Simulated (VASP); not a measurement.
Set up this calculation in VASP 6.6.1, as the native input.

```yaml
Task: single point
Functional: PBE
Dispersion: D3(BJ)
Potentials_or_basis: VASP PAW PBE potentials, release 64 (Cl)
Cutoff: 520 eV
k_mesh: 1 × 1 × 1
Occupations: fermi-dirac, width 0.05 eV
Spin: no spin polarisation
Dipole_correction: no
Further_INCAR_settings: LREAL = Auto; ALGO = Normal; EDIFF = 1e-06; NBANDS = 70
```

The structure of Cl lies in POSCAR:

```
Cl
1.0
    8.4343270000      0.0000000000      0.0000000000
    0.0000000000      8.4343270000      0.0000000000
    0.0000000000      0.0000000000      8.4343270000
Cl
16
Direct
    0.3590090828      0.3308266326      0.3974353852
    0.3822474514      0.2544127113      0.1789591511
    0.9291434871      0.1280718663      0.3959296337
    0.8602820355      0.3430742014      0.4691779202
    0.7952383160      0.7232467985      0.2687825597
    0.6498918052      0.7565511747      0.0905229309
    0.2875273866      0.3748016884      0.7783549298
    0.4178400956      0.5848717983      0.7828958967
    0.7465207360      0.1672332600      0.8672654024
    0.5755764509      0.0962613852      0.7096357540
    0.1972297256      0.9390909316      1.0365260915
    0.1740269259      0.9848918592      0.8016288674
    0.2634709325      0.6777422787      0.4116273889
    0.2934436855      0.9149396271      0.4466272176
    0.9482440033      0.6345378831      0.7973131703
    0.7486667282      0.6966175250      0.6784892262
```

These files were run (other wordings do the same):

INCAR

```
PREC = Accurate
ENCUT = 520
EDIFF = 1E-6
ISMEAR = -1
SIGMA = 0.05
LREAL = Auto
LASPH = T
NELM = 100
ALGO = Normal
ISIF = 2
LWAVE = F
LCHARG = F
GGA = PE
IVDW = 12
NBANDS = 70
```

KPOINTS

```
Automatic mesh
0
Gamma
  1 1 1
```

Potentials or basis: VASP PAW PBE potentials, release 64 (Cl).

Launch:

```console
$ cat potpaw_PBE.64/Cl/POTCAR > POTCAR
$ mpirun -np 1 vasp_gam > vasp.out
```

Results of the run:

```yaml
Pressure: -0.6 GPa
Largest_force: 1.219 eV/Å
Band_gap_on_the_k_mesh: 1.96 eV
Dispersion_energy_per_atom: -0.110 eV
```

Caveat: the k points lie up to 0.74 Å⁻¹ apart.

Run time: 60 s on 1 thread of Intel(R) Xeon(R) Platinum 8375C CPU @ 2.90GHz (Ice Lake), on a shared host, peak memory 0.49 GiB.
